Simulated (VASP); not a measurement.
# V3MoS8: single point with PBE

Crystal: V3MoS8.

```
CELL_PARAMETERS angstrom
3.19028 1.84191 6.84251
-3.19028 1.84191 6.84251
0.00000 -3.68382 6.84251
ATOMIC_POSITIONS crystal
V 0.50000 0.00000 0.00000
V 0.00000 0.50000 0.00000
V 0.00000 0.00000 0.50000
Mo 0.50000 0.50000 0.50000
S 0.74376 0.23220 0.74376
S 0.74376 0.74376 0.23220
S 0.23220 0.74376 0.74376
S 0.23799 0.23799 0.23799
S 0.25624 0.76780 0.25624
S 0.25624 0.25624 0.76780
S 0.76780 0.25624 0.25624
S 0.76201 0.76201 0.76201
```

| Property | Result |
| --- | --- |
| Program | VASP 6.6.1 |
| Task | single point |
| Functional | PBE |
| Potentials or basis | VASP PAW PBE potentials, release 64 (V_sv, Mo_sv, S) |
| Cutoff | 520 eV |
| k mesh | 6 × 6 × 6 |
| Occupations | gaussian, width 0.1 eV |
| Spin | collinear spin, ferromagnetic start |
| Starting moments | [-0.64, -0.64, -0.64, -0.27, 0.0, 0.0, 0.0, 0.0, 0.0, 0.0, 0.0, 0.0] μB |

```
Pressure                                              : -0.3 GPa
Largest force                                         : 0.016 eV/Å
Net moment                                            : -0.04 μB per cell
Valence electrons inside the program's atomic spheres : V 11.54; Mo 12.38; S 3.69, 3.70 (each value once)
```

Forces on the atoms (eV/Å):
```
V    0.000  0.000  0.000
V    0.000  0.000  0.000
V    0.000  0.000  0.000
Mo   0.000  0.000  0.000
S   -0.001  0.001 -0.004
S    0.000 -0.001 -0.004
S    0.001  0.001 -0.004
S    0.000  0.000  0.016
S    0.001 -0.001  0.004
S    0.000  0.001  0.004
S   -0.001 -0.001  0.004
S    0.000  0.000 -0.016
```

Stress tensor (GPa, compression positive):
```
-0.39  0.00  0.00
 0.00 -0.39  0.00
 0.00  0.00 -0.05
```

Levels at points of the mesh, in eV from the Fermi level:
Spin up:
| k point | band 48 | band 49 | band 50 | band 51 | band 52 | band 53 |
| --- | --- | --- | --- | --- | --- | --- |
| (0.00, 0.00, 0.00) | -1.10 | -1.07 | -0.21 | -0.21 | -0.13 | 0.29 |
| (0.50, 0.00, 0.00) | -1.29 | -0.67 | -0.32 | 0.47 | 0.53 | 0.65 |
| (0.50, 0.50, 0.00) | -1.30 | -0.75 | -0.39 | 0.42 | 0.48 | 0.80 |
| (0.50, 0.50, 0.50) | -1.03 | -0.98 | -0.20 | -0.20 | 0.27 | 0.27 |
Spin down:
```tsv
k point	band 48	band 49	band 50	band 51	band 52	band 53
(0.00, 0.00, 0.00)	-1.10	-1.07	-0.22	-0.22	-0.15	0.29
(0.50, 0.00, 0.00)	-1.30	-0.68	-0.33	0.46	0.52	0.64
(0.50, 0.50, 0.00)	-1.31	-0.76	-0.40	0.41	0.47	0.80
(0.50, 0.50, 0.50)	-1.03	-0.98	-0.21	-0.21	0.28	0.28
```

Wall time 7.7 min on 4 MPI ranks on Intel(R) Xeon(R) 6975P-C (Granite Rapids) (shared host), peak memory 1.1 GiB a rank.

Caveat: the moments typed at the start vanished in this run. With open d or f shells a metallic result of PBE can be an artefact of self-interaction; +U or a hybrid may open a gap.
